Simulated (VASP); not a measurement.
Set up this calculation in VASP 6.6.1, as the native input.

```yaml
Task: single point
Functional: r2SCAN
Potentials_or_basis: VASP PAW PBE potentials, release 64 (Ru_pv, F)
Cutoff: 520 eV
k_mesh: 12 × 12 × 1
Occupations: fermi-dirac, width 0.02 eV
Spin: no spin polarisation
Dipole_correction: yes
Further_INCAR_settings: ALGO = Normal; EDIFF = 1e-06; NBANDS = 21
```

RuF2, a slab with vacuum:

```
Ru F
1.0
     2.63763    0.00000    0.00000
    -1.31881    2.28425    0.00000
     0.00000    0.00000   30.40360
Ru F
1 2
Direct
  0.33333 0.66667 0.29602
  0.66667 0.33333 0.34976
  0.66667 0.33333 0.24227
```

The input as run:

POSCAR

```
RuF2
1.0
    2.6376268268      0.0000000000      0.0000000000
   -1.3188134134      2.2842518377      0.0000000000
    0.0000000000      0.0000000000     30.4036028602
Ru F
1 2
Direct
    0.3333333333      0.6666666667      0.2960175491
    0.6666666667      0.3333333333      0.3497626172
    0.6666666667      0.3333333333      0.2422724809
```

INCAR.step1

```
ALGO = Normal
DIPOL = 0.5 0.5 0.296
EDIFF = 1E-4
ENCUT = 520
GGA = PE
IDIPOL = 3
ISMEAR = -1
LASPH = T
LCHARG = F
LDIPOL = T
LREAL = F
LWAVE = T
NBANDS = 21
NELM = 100
PREC = Accurate
SIGMA = 0.02
```

INCAR.step2

```
ALGO = Normal
DIPOL = 0.5 0.5 0.296
EDIFF = 1E-6
ENCUT = 520
IDIPOL = 3
ISIF = 2
ISMEAR = -1
ISTART = 1
LASPH = T
LCHARG = T
LDIPOL = T
LELF = T
LMIXTAU = T
LREAL = F
LVACPOTAV = T
LVHAR = T
LWAVE = F
METAGGA = R2SCAN
NBANDS = 21
NELM = 100
PREC = Accurate
SIGMA = 0.02
```

KPOINTS

```
k-points
0
Gamma
  12 12 1
```

Potentials or basis: VASP PAW PBE potentials, release 64 (Ru_pv, F).

The run is started by

```sh
$ cat potpaw_PBE.64/Ru_pv/POTCAR potpaw_PBE.64/F/POTCAR > POTCAR
$ cp INCAR.step1 INCAR
$ mpirun -np 1 vasp_std > vasp.out
$ cp INCAR.step2 INCAR
$ mpirun -np 1 vasp_std > vasp.out
```

Results of the run:

| Property | Result |
| --- | --- |
| Largest force | 0.101 eV/Å |
| Band gap on the k mesh | zero (bands 14 and 15 overlap by 0.63 eV) |
| Work function of the upper face | 8.29 eV |
| Work function of the lower face | 8.29 eV |

Caveat: the PAW data sets were made with another functional, which shifts forces and pressure a little.

It took 12 min on 1 thread of Oxide Virtual Turin-like Processor (shared host), peak memory 0.32 GiB.
